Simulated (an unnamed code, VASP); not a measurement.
# One calculation of Co, two programs

```xyz
2
Lattice="2.4935 0.0000 0.0000 -1.2468 2.1595 0.0000 0.0000 0.0000 4.0278" Properties=species:S:1:pos:R:3 pbc="T T T"
Co    0.0000    1.4396    1.0069
Co    1.2468    0.7198    3.0208
```

Alike in both runs: task single point; functional PBE; k mesh 14 × 14 × 8; occupations methfessel-paxton of order 1, width 0.03 eV; collinear spin.

|  | VASP | unnamed code |
| --- | --- | --- |
| version | VASP 6.6.1 | unnamed code |
| potentials or method | VASP PAW PBE potentials, release 64 (Co_sv) | plane waves (420 eV) with PAW, scalar-relativistic |
| plane-wave cutoff (eV) | 690 | 420 |
| valence electrons in the cell | 34 | 34 |

|  | VASP | unnamed code | unnamed code less VASP |
| --- | --- | --- | --- |
| pressure (GPa) | -1.8 | 0.0 | +1.78 |
| traceless stress, the component that is largest in VASP (GPa) | -0.11 | -0.14 | -0.036 |
| net moment per atom (μB) | 1.59 | 1.59 | 0.000 |
| size of the moment on the site where the two differ most (μB) | 1.67 | 1.67 | +0.003 |

Site moments also hang on the region over which each program counts them. The unnamed code's warnings: stability check not made.

How long it took:

|  | VASP | unnamed code |
| --- | --- | --- |
| wall time | not given | 14 s |
| run on | 1 core | 1 thread |
| processor | Intel Xeon Platinum 8375C (Ice Lake) | Intel Xeon Platinum 8259CL (Skylake/Cascade Lake) |
| launch command | `mpirun -np 1 vasp_std > vasp.out` | `dft run input.yaml --threads 1 --pin off --max-ram 3584MiB --backend cpu --events-out ev --progress --plain --runs-dir out` |

Each time is that of a single run on a shared host, so it is rough. A time includes anything else that the run computed. The unnamed code was a development build. These times show the scale of the cost.
